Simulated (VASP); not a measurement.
Write the native input for VASP 6.6.1 that does the following.

```yaml
Task: single point
Functional: PBE
Potentials_or_basis: VASP PAW PBE potentials, release 64 (La, O)
Cutoff: 520 eV
k_mesh: 8 × 8 × 5
Occupations: gaussian, width 0.01 eV
Spin: no spin polarisation
Dipole_correction: no
Further_INCAR_settings: ALGO = Normal; EDIFF = 1e-06; NBANDS = 28
```

The structure of La2O3 lies in POSCAR:

```
La2O3
1.0
    3.9405726867     -0.0000000289      0.0000000000
   -1.9702863183      3.4126360666      0.0000000000
    0.0000000000      0.0000000000      6.1878594180
La O
2 3
Direct
    0.6666666667      0.3333333333      0.7526292151
    0.3333333333      0.6666666667      0.2473707849
    0.6666666667      0.3333333333      0.3546877228
    0.3333333333      0.6666666667      0.6453122772
    0.0000000000      0.0000000000      0.0000000000
```

These files were run (other wordings do the same):

INCAR

```
SYSTEM = La2O3
PREC     = Accurate       ! precision mode
ENCUT    = 520            ! plane-wave cutoff, eV
EDIFF    = 1E-6           ! SCF threshold, eV
ISMEAR   = 0              ! smearing method
SIGMA    = 0.01           ! smearing width, eV
LREAL    = .FALSE.        ! projectors in reciprocal space
LASPH    = .TRUE.         ! aspherical terms in the spheres
NELM     = 80             ! most SCF steps
ALGO     = Normal         ! electronic algorithm
ISIF     = 2              ! what is computed and relaxed
LWAVE    = .FALSE.        ! write WAVECAR
LCHARG   = .FALSE.        ! write CHGCAR
GGA      = PE             ! functional
NBANDS   = 28             ! bands
```

KPOINTS

```
regular mesh
0
G
  8 8 5
  0 0 0
```

Potentials or basis: VASP PAW PBE potentials, release 64 (La, O).

Run with:

```sh
$ cat potpaw_PBE.64/La/POTCAR potpaw_PBE.64/O/POTCAR > POTCAR
$ mpirun -np 1 vasp_std > vasp.out
```

Results of the run:

The pressure is -0.3 GPa and the largest force is 0.014 eV/Å. The band gap on the k mesh is 3.88 eV (least direct gap 4.06 eV).

Caveat: spin-orbit coupling is left out, which moves the levels of the heavy elements.

Run time: 79 s on 1 thread of AMD EPYC 9R45 96-Core Processor (Zen 5) (shared host), peak memory 0.22 GiB.
